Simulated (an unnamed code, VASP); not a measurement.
## One calculation of TaSi, two programs

```xyz
2
Lattice="2.9682 0.0000 0.0000 0.0000 2.9682 0.0000 0.0000 0.0000 2.9682" Properties=species:S:1:pos:R:3 pbc="T T T"
Ta    0.0000    0.0000    0.0000
Si    1.4841    1.4841    1.4841
```

Alike in both runs: task relaxation of cell and atoms; functional PBEsol; k mesh 14 × 14 × 14; occupations fermi-dirac, width 0.05 eV; no spin polarisation.

```csv
,VASP,unnamed code
version,VASP 6.6.1,unnamed code
potentials or method,"VASP PAW PBE potentials, release 64 (Ta_pv, Si)","PAW with the unnamed code's default frozen-core files, scalar-relativistic"
plane-wave cutoff (eV),600,420
valence electrons in the cell,15,17
```

VASP gave:

- relaxed volume (Å³/atom): 15.28
- relaxed cell length with the largest relative difference (Å): 3.126

Question: What did the unnamed code give for the same quantities?

Answer: Relaxed volume (Å³/atom): 15.25; relaxed cell length with the largest relative difference (Å): 3.124.

VASP's potentials were made for PBE, not for PBEsol. VASP's potentials hold 15 valence electrons a cell and the unnamed code's 17, so a difference there can come from the potentials and not from the codes.

Neither program's run includes spin-orbit coupling. Noted on VASP's run: the volume moved by over 15 %.

How long it took:

|  | VASP | unnamed code |
| --- | --- | --- |
| wall time | not given | 18 s |
| run on | 1 core | 1 thread |
| processor | Intel Xeon 6975P-C (Granite Rapids) | Arm Neoverse V1 |
| launch command | `mpirun -np 1 vasp_std > vasp.out` | `dft run input.yaml --threads 1 --pin off --max-ram 2048MiB --backend cpu --events-out ev --progress --plain --runs-dir out` |

Each time is that of a single run on a shared host, so it is rough. The unnamed code's time covers its whole relaxation, of 7 steps. The unnamed code was a development build.
